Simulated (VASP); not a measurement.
Here is a VASP 6.6.1 calculation.

The input INCAR:

```
SYSTEM = Li
  ALGO = Normal
  EDIFF = 1E-6
  EDIFFG = -0.01
  ENCUT = 600
  GGA = PE
  IBRION = 2
  ISIF = 3
  ISMEAR = 0
  LASPH = .True.
  LCHARG = .False.
  LREAL = .False.
  LWAVE = .False.
  NELM = 60
  NSW = 100
  PREC = Accurate
  SIGMA = 0.1
```

Contents of KPOINTS:

```
k-points
0
Gamma
  20 20 20
  0 0 0
```

The input POSCAR:

```
Li
1.0
    2.7325652905      0.0000000000      0.0000000000
    0.0000000000      2.7325652905      0.0000000000
    0.0000000000      0.0000000000      2.7325652905
Li
1
Direct
    0.0000000000      0.0000000000      0.0000000000
```

Potentials or basis: VASP PAW PBE potentials, release 64 (Li_sv).

Command:

```console
$ cat potpaw_PBE.64/Li_sv/POTCAR > POTCAR
$ mpirun -np 1 vasp_std > vasp.out
```

Task: Predict the space group after relaxing (to 0.1 Å).

Result: Pm-3m (No. 221).

Task: What does it give for the band gap on the k mesh?

Result: Zero (an odd number of electrons rules out a gap without spin polarisation).

Final structure:
```
CELL_PARAMETERS angstrom
2.72465 0.00000 0.00000
0.00000 2.72465 0.00000
0.00000 0.00000 2.72465
ATOMIC_POSITIONS crystal
Li 0.00000 0.00000 0.00000
```

Timing: the PBE cell relaxation behind this took 15 s of wall time on one MPI rank of Intel Xeon Platinum 8559C (Emerald Rapids). The host was shared with other jobs, which can slow a run.
